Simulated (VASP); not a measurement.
A run of VASP 6.6.1 is set up as follows.

The input INCAR:

```
SYSTEM = Sb
  PREC = Accurate
  ENCUT = 500
  EDIFF = 1E-7
  ISMEAR = -1
  SIGMA = 0.08
  LREAL = .False.
  LASPH = .True.
  NELM = 120
  ALGO = Normal
  ISIF = 3
  LWAVE = .False.
  LCHARG = .False.
  GGA = PS
  IBRION = 2
  NSW = 32
  EDIFFG = -0.005
  PSTRESS = 210.0
  GGA_COMPAT = .False.
  NELMIN = 4
```

Contents of KPOINTS:

```
regular mesh
0
Gamma
  15 15 15
  0 0 0
```

POSCAR

```
Sb
1.0
    0.0000000000      2.2064083907      2.2064083907
    2.2064083907      0.0000000000      2.2064083907
    2.2064083907      2.2064083907      0.0000000000
Sb
1
Direct
    0.0000000000      0.0000000000      0.0000000000
```

Potentials or basis: VASP PAW PBE potentials, release 64 (Sb).

Launch:

```sh
$ cat potpaw_PBE.64/Sb/POTCAR > POTCAR
$ mpirun -np 1 vasp_std > vasp.out
```

(1) What does it give for the space group after relaxing (to 0.1 Å)?

(2) What does it give for the relaxed cell?

Results:

(1) Fm-3m (No. 225).

(2) a = 3.122 Å, b = 3.122 Å, c = 3.122 Å, α = 60.00°, β = 60.00°, γ = 60.00°.

Caveat: an odd number of electrons without spin polarisation forces a metal; a magnetic or distorted state may lie lower.

The PBEsol cell relaxation behind this took 18 s of wall time on one MPI rank of Intel Xeon (Emerald Rapids). The host was shared, so the time is rough.
